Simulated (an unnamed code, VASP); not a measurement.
# Two plane-wave programs on SiO3

```
Si O
1.0
     2.44187    1.40982    4.04355
    -2.44187    1.40982    4.04355
     0.00000   -2.81963    4.04355
Si O
2 6
Direct
  0.50000 0.50000 0.50000
  0.00000 0.00000 0.00000
  0.74997 0.75003 0.25000
  0.25000 0.74997 0.75003
  0.75003 0.25000 0.74997
  0.25003 0.24997 0.75000
  0.75000 0.25003 0.24997
  0.24997 0.75000 0.25003
```

Change from the starting cell: species swapped into the FeF3 type (R-3c, No. 167).

Alike in both runs: functional PBE; k mesh 4 × 4 × 4; occupations gaussian, width 0.2 eV; no spin polarisation.

The unnamed code relaxed the structure, and its values are those at the end. VASP's run is a single point on that final structure, the one shown.

```csv
,VASP,unnamed code
version,VASP 6.6.1,unnamed code
potentials or method,"VASP PAW PBE potentials, release 64 (Si, O)","scalar-relativistic, plane waves, PAW"
plane-wave cutoff (eV),600,420
valence electrons in the cell,44,44
```

The unnamed code gave:

* gap on the k mesh at the Fermi level (eV): none
* pressure (GPa): 0.0

Task: Which values does VASP return?

Result: gap on the k mesh at the Fermi level (eV): none; pressure (GPa): -0.2.

A gap of «none» marks a metal or a gap that the smearing closes. The functional is the same, so the differences come from potentials, cutoffs and numerics.

The k mesh is coarse, so the values compare programs but aren't converged.

Cost of the runs:

|  | unnamed code | VASP |
| --- | --- | --- |
| wall time | 16 s | not given |
| run on | 1 thread | 1 core |
| processor | AMD EPYC 9R45 (Zen 5) | Intel Xeon (Emerald Rapids) |
| launch command | `dft run input.yaml --threads 1 --pin off --max-ram 2560MiB --backend cpu --events-out ev --progress --plain --runs-dir out` | `mpirun -np 1 vasp_std > vasp.out` |

Each run was timed once on a shared host, so it is rough. The unnamed code's time covers its whole relaxation, of 13 steps. The unnamed code was a development build. These times show the scale of the cost.
